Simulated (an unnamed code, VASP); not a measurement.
# KF in VASP and in the unnamed code

```
K F
1.0
    -1.96526    1.96526    5.85283
     1.96526   -1.96526    5.85283
     1.96526    1.96526   -5.85283
K F
2 2
Direct
  0.11100 0.11100 0.00000
  0.88900 0.88900 0.00000
  0.32300 0.32300 0.00000
  0.67700 0.67700 0.00000
```

Change from the starting cell: species swapped into the HgF type (I4/mmm, No. 139).

Alike in both runs: task relaxation of cell and atoms; functional PBE; k mesh 5 × 5 × 5; occupations gaussian, width 0.15 eV; no spin polarisation.

|  | VASP | unnamed code |
| --- | --- | --- |
| version | VASP 6.6.1 | unnamed code |
| potentials or method | VASP PAW PBE potentials, release 64 (K_sv, F) | scalar-relativistic, plane waves, PAW |
| plane-wave cutoff (eV) | 600 | 420 |
| valence electrons in the cell | 32 | 32 |

|  | VASP | unnamed code | unnamed code less VASP |
| --- | --- | --- | --- |
| gap on the k mesh at the Fermi level, each at its own relaxed structure (eV) | 4.87 | 4.88 | +0.015 |
| relaxed volume (Å³/atom) | 24.03 | 24.39 | +0.354 |
| relaxed length of the cell vector where the two differ most in proportion (Å) | 7.410 | 7.463 | +0.0529 |

The k mesh is coarse, so the values compare programs but aren't converged.

Run times:

|  | VASP | unnamed code |
| --- | --- | --- |
| wall time | not given | 16 s |
| run on | 1 core | 1 thread |
| processor | Intel Xeon Platinum 8259CL (Skylake/Cascade Lake) | Arm Neoverse V2 |
| launch command | `mpirun -np 1 vasp_std > vasp.out` | `dft run input.yaml --threads 1 --pin off --max-ram 2560MiB --backend cpu --events-out ev --progress --plain --runs-dir out` |

Each time is that of a single run on a host shared with other jobs, which can slow it. The unnamed code's time covers its whole relaxation, of 9 steps. The unnamed code was a development build. These times show the scale of the cost.
